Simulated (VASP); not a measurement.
Sc2Ta, 3 atoms in the cell. Symmetry: P-3m1, No. 164, trigonal system. Conventional cell: a = 3.116 Å, b = 3.116 Å, c = 7.793 Å, α = 90.00°, β = 90.00°, γ = 120.00°. Within 4.0 Å of Sc (site symmetry 3m) lie 3 Ta at 3.04 Å and 9 Sc at 3.12 to 3.41 Å. Ta (site symmetry -3m) has 6 Sc at 3.04 Å and 6 Ta at 3.12 Å within 4.0 Å. The cell was generated, and may not be a known phase.

| Item | Value |
| --- | --- |
| Program | VASP 6.6.1 |
| Task | single point |
| Functional | PBE |
| Potentials or basis | VASP PAW PBE potentials, release 64 (Sc_sv, Ta_pv) |
| Cutoff | 500 eV |
| k mesh | 6 × 6 × 2 |
| Occupations | gaussian, width 0.1 eV |
| Spin | collinear spin |
| Starting moments | [1.0, 1.0, 0.0] μB |
| Dipole correction | no |
| Further INCAR settings | ALGO = Normal; EDIFF = 1e-06; NBANDS = 28 |

Potentials or basis: VASP PAW PBE potentials, release 64 (Sc_sv, Ta_pv).

Command:

```bash
$ cat potpaw_PBE.64/Sc_sv/POTCAR potpaw_PBE.64/Ta_pv/POTCAR > POTCAR
$ mpirun -np 1 vasp_std > vasp.out
```

Hardware: 1 thread of Intel Xeon 8481C, with other jobs on the host.

Question: Estimate the wall time of this run.

Answer: It took 68 s on 1 thread of Intel Xeon 8481C (shared host), peak memory 0.22 GiB. Counts: scf iterations 19, k points 14.
